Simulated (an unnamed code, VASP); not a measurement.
# One calculation of GaN, two programs

```
Ga N
1.0
     1.20338    3.00844    3.00844
     3.00844    1.20338    3.00844
     3.00844    3.00844    1.20338
Ga N
1 1
Direct
  0.00000 0.00000 0.00000
  0.75000 0.75000 0.75000
```

Alike in both runs: task single point; functional PBE; k mesh 12 × 12 × 12; occupations gaussian, width 0.05 eV; no spin polarisation.

|  | VASP | unnamed code |
| --- | --- | --- |
| version | VASP 6.6.1 | unnamed code |
| potentials or method | VASP PAW PBE potentials, release 64 (Ga_d, N), cutoff 520 eV | scalar-relativistic, plane waves, PAW |
| valence electrons in the cell | 18 | 18 |

|  | VASP | unnamed code | unnamed code less VASP |
| --- | --- | --- | --- |
| gap on the k mesh at the Fermi level (eV) | none | none | - |
| rms of the force components (eV/Å) | 1.281 | 1.280 | -0.0013 |

Atom by atom the forces differ by 0.001 eV/Å (rms over components). A gap of «none» marks a metal or a gap that the smearing closes. The functional is the same, so the differences come from potentials, cutoffs and numerics.

Cost of the runs:

|  | VASP | unnamed code |
| --- | --- | --- |
| wall time | not given | 3.1 s |
| run on | 1 core | 1 thread |
| processor | Intel Xeon Platinum 8259CL (Skylake/Cascade Lake) | Intel Xeon 6975P-C (Granite Rapids) |
| launch command | `mpirun -np 1 vasp_std > vasp.out` | `dft run input.yaml --threads 1 --pin off --max-ram 2560MiB --backend cpu --events-out ev --progress --plain --runs-dir out` |

Each run was timed once on a shared host, so it is rough. A run may also have computed things that aren't shown. The unnamed code was a development build.
